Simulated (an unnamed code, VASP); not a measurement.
# Two plane-wave programs on Cl

```xyz
4
Lattice="3.2922 -2.0343 0.0000 3.2922 2.0343 0.0000 0.0000 0.0000 8.0988" Properties=species:S:1:pos:R:3 pbc="T T T"
Cl    3.2922   -1.5284    0.8812
Cl    3.2922   -0.5060    4.9306
Cl    3.2922    1.5284    7.2176
Cl    3.2922    0.5060    3.1682
```

Alike in both runs: task relaxation of cell and atoms; functional PBE; k mesh 8 × 8 × 4; occupations gaussian, width 0.02 eV; no spin polarisation.

|  | VASP | unnamed code |
| --- | --- | --- |
| version | VASP 6.6.1 | unnamed code |
| potentials or method | VASP PAW PBE potentials, release 64 (Cl), cutoff 600 eV | scalar-relativistic, plane waves, PAW |
| valence electrons in the cell | 28 | 28 |

|  | VASP | unnamed code | unnamed code less VASP |
| --- | --- | --- | --- |
| gap on the k mesh at the Fermi level, each at its own relaxed structure (eV) | 2.43 | 2.31 | -0.121 |
| relaxed volume (Å³/atom) | 34.66 | 35.58 | +0.922 |
| relaxed length of the cell vector where the two differ most in proportion (Å) | 4.396 | 4.515 | +0.1196 |

Noted on VASP's run: the volume moved by over 15 %.

How long it took:

|  | VASP | unnamed code |
| --- | --- | --- |
| wall time | not given | 104 s |
| run on | 1 core | 1 thread |
| processor | Intel Xeon 6975P-C (Granite Rapids) | Arm Neoverse V1 |
| launch command | `mpirun -np 1 vasp_std > vasp.out` | `dft run input.yaml --threads 1 --pin off --max-ram 2560MiB --backend cpu --events-out ev --progress --plain --runs-dir out` |

Each time is that of a single run on a host shared with other jobs, which can slow it. The unnamed code's time covers its whole relaxation, of 12 steps. The unnamed code was a development build.
